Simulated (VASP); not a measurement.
A run of VASP 6.6.1:

File INCAR:

```
ALGO = Normal
EDIFF = 1E-7
ENCUT = 520
GGA = PE
ISIF = 2
ISMEAR = -1
LASPH = True
LCHARG = False
LREAL = Auto
LUSENCCL = False
LWAVE = False
NBANDS = 534
NELECT = 874.0
NELM = 80
PREC = Accurate
SIGMA = 0.01
```

File KPOINTS:

```
k-points
0
Gamma
  1 1 1
```

File POSCAR:

```
Al72AgO108
1.0
   -7.2118252900     12.4912478100      0.0000000000
  -14.4236505700      0.0000000000      0.0000000000
   -4.8078835200      2.7758328500      8.7484141900
Al O Ag
72 108 1
Direct
    0.1182754378      0.1161362641      0.4727299040
    0.0496465357      0.0484761392      0.2786604460
    0.2831421298      0.2822932495      0.2257471991
    0.2158885009      0.2142650981      0.0302609129
    0.1172856778      0.1166749469      0.9726376478
    0.0490665033      0.0486024001      0.7792904922
[... 173 lines left out ...]
    0.9164237961      0.8150130816      0.8751093437
    0.5079378549      0.4799554864     -0.2553246739
```

Potentials or basis: VASP PAW PBE potentials, release 64 (Al, O, Ag).

Command:

```sh
$ cat potpaw_PBE.64/Al/POTCAR potpaw_PBE.64/O/POTCAR potpaw_PBE.64/Ag/POTCAR > POTCAR
$ mpirun -np 1 vasp_gam > vasp.out
```

Hardware: 1 × NVIDIA H100 80GB with 1 thread of AMD EPYC 7R13 Processor (Zen 3), with other jobs on the host.

Q: Estimate the wall time of this run.

A: Wall time 4.7 min on 1 × NVIDIA H100 80GB with 1 thread of AMD EPYC 7R13 Processor (Zen 3) (shared host), peak memory 2.2 GiB. Counts: scf iterations 20, k points 1.
